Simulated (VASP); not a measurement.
The system is LiF, a slab with vacuum.

```xyz
2
Lattice="3.0860 0.0000 0.0000 -1.5430 2.6726 0.0000 0.0000 0.0000 24.6000" Properties=species:S:1:pos:R:3 pbc="T T T"
Li    0.0000    1.7817    8.2000
F     1.5430    0.8909    8.2000
```

Base run:

| Quantity | Value |
| --- | --- |
| Program | VASP 6.6.1 |
| Functional | PBE |
| Potentials or basis | VASP PAW PBE potentials, release 64 (Li_sv, F) |
| Cutoff | 650 eV |
| k mesh | 12 × 12 × 1 |
| Occupations | gaussian, width 0.01 eV |
| Spin | no spin polarisation |

Its results: band gap on the k mesh 6.80 eV (least direct gap 6.93 eV).

Problem. The run is repeated on the same cell with these changes: functional from PBE to r2SCAN; cutoff from 650 eV to 720 eV; further incar settings from ALGO = Normal; EDIFF = 1e-06; NBANDS = 12; NELMDL = -8 to ALGO = Normal; EDIFF = 1e-06; NBANDS = 12. What comes out?

Solution. Band gap on the k mesh 7.75 eV (least direct gap 7.88 eV).

A k mesh can miss the band edges.

Wall time of the runs with 2 atoms in the input: PBE single point, 2.4 min; r2SCAN single point, 15 min. They ran on one MPI rank of Intel Xeon (Emerald Rapids). Launch command: `mpirun -np 1 vasp_std > vasp.out`. Each time covers all that its run computed. The hosts were shared with other jobs, which can slow a run.
